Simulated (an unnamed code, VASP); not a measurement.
**One calculation of GaN, two programs**

```
Ga N
1.0
     3.09693    0.00000    0.00000
     0.00000    4.37972    0.00000
     0.00000    0.00000    3.29098
Ga N
2 2
Direct
  0.00000 0.99472 0.00000
  0.50000 0.49472 0.50000
  0.50000 0.25528 0.00000
  0.00000 0.75528 0.50000
```

Alike in both runs: task single point; functional r2SCAN; k mesh 10 × 6 × 8; occupations gaussian, width 0.02 eV; no spin polarisation.

```csv
,VASP,unnamed code
version,VASP 6.6.1,unnamed code
potentials or method,"VASP PAW PBE potentials, release 64 (Ga_d, N)","scalar-relativistic, plane waves, PAW"
plane-wave cutoff (eV),660,500
valence electrons in the cell,36,36
```

```csv
,VASP,unnamed code,unnamed code less VASP
gap on the k mesh at the Fermi level (eV),2.04,2.05,+0.013
least direct gap on the mesh (eV),2.04,2.05,+0.013
pressure (GPa),4.9,3.8,-1.11
rms of the force components (eV/Å),0.015,0.025,+0.0096
```

VASP's potentials were made for PBE, not for r2SCAN. The functional is the same, so the differences come from potentials, cutoffs and numerics.

Run times:

|  | VASP | unnamed code |
| --- | --- | --- |
| wall time | not given | 16 s |
| run on | 1 core | 2 threads |
| processor | virtual AMD Turin | AMD EPYC 7R13 (Zen 3) |
| launch command | `mpirun -np 1 vasp_std > vasp.out` | `dft run input.yaml --threads 2 --pin off --max-ram 32768MiB --backend cpu --events-out ev --progress --plain --runs-dir out` |

Each run was timed once on a shared host, so it is rough. A run may also have computed things that aren't shown. The unnamed code was a development build.
